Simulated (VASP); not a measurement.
Here is a VASP 6.6.1 calculation.

The input INCAR:

```
SYSTEM = PbS
ALGO = Normal
EDIFF = 1E-6
ENCUT = 520
GGA = PE
ISIF = 2
ISMEAR = 0
IVDW = 12
LASPH = .True.
LCHARG = .False.
LREAL = .False.
LWAVE = .False.
NBANDS = 50
NELM = 60
PREC = Accurate
SIGMA = 0.03
```

KPOINTS

```
k-points
0
Gamma
  8 8 3
  0 0 0
```

POSCAR

```
PbS
1.0
   -2.9671314639     -2.9671314639      0.0000000000
    2.9671314639     -2.9671314639      0.0000000000
   -1.1868525856     -1.1868525856     11.8685258554
Pb S
4 4
Direct
    0.4500000000      0.5000000000      0.1250000000
   -0.1500000000      0.0000000000      0.3750000000
    0.2500000000      0.5000000000      0.6250000000
   -0.3500000000      0.0000000000      0.8750000000
   -0.0500000000      0.0000000000      0.1250000000
    0.3500000000      0.5000000000      0.3750000000
   -0.2500000000      0.0000000000      0.6250000000
    0.1500000000      0.5000000000      0.8750000000
```

Potentials or basis: VASP PAW PBE potentials, release 64 (Pb_d, S).

Command:

```bash
$ cat potpaw_PBE.64/Pb_d/POTCAR potpaw_PBE.64/S/POTCAR > POTCAR
$ mpirun -np 1 vasp_std > vasp.out
```

(1) Predict the band gap on the k mesh.

(2) What does it give for the pressure?

(3) Estimate the dispersion energy per atom.

## Answers

(1) 0.63 eV (least direct gap 0.70 eV).

(2) -1.1 GPa.

(3) -0.348 eV.

Caveat: the cell differs from its parent crystal (the part above a cut slid along it); spin-orbit coupling is left out, which moves the levels of the heavy elements.

Time and hardware: the PBE+D3(BJ) single point behind this (8 atoms in its input) took 17 min on one MPI rank of Intel Xeon 8259CL. The host was shared with other jobs.
